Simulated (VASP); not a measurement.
Input of a VASP 6.6.1 run:

INCAR

```
SYSTEM = Te2Mo
PREC = Accurate ; ENCUT = 400
EDIFF = 1E-6 ; ISMEAR = 0
SIGMA = 0.02 ; LREAL = .False.
LASPH = .True. ; NELM = 120
ALGO = Normal ; ISIF = 2
LWAVE = .False. ; LCHARG = .True.
LDIPOL = .True. ; IDIPOL = 3
DIPOL = 0.5 0.5 0.500 ; GGA = PE
IVDW = 12 ; LELF = .True.
LVHAR = .True. ; LVACPOTAV = .True.
NBANDS = 20 ; GGA_COMPAT = .False.
NELMDL = -8
```

KPOINTS

```
regular mesh
0
Gamma
  9 9 1
  0 0 0
```

The input POSCAR:

```
Te2Mo
1.0
    3.3640000000      0.0000000000      0.0000000000
   -1.6820000000      2.9133094583      0.0000000000
    0.0000000000      0.0000000000     32.0000000000
Mo Te
1 2
Direct
    0.0000000000      0.0000000000      0.5000000000
    0.3333333333      0.6666666667      0.5523437500
    0.3333333333      0.6666666667      0.4476562500
```

Potentials or basis: VASP PAW PBE potentials, release 64 (Mo_sv, Te).

Run with:

```bash
$ cat potpaw_PBE.64/Mo_sv/POTCAR potpaw_PBE.64/Te/POTCAR > POTCAR
$ mpirun -np 1 vasp_std > vasp.out
```

Task: Predict the ionisation potential of the upper face.

Result: 5.15 eV.

Task: Estimate the band gap on the k mesh.

Result: 1.31 eV.

Task: Predict the dispersion energy per atom.

Result: -0.449 eV.

Forces on the atoms (eV/Å):
```
Mo   0.000  0.000  0.000
Te   0.000  0.000  3.619
Te   0.000  0.000 -3.619
```

Caveat: spin-orbit coupling is left out, which moves the levels of the heavy elements.

Time and hardware: the PBE+D3(BJ) single point behind this (3 atoms in its input) took 1.9 min (wall time) on one MPI rank of Intel Xeon (Emerald Rapids). The host was shared with other jobs.
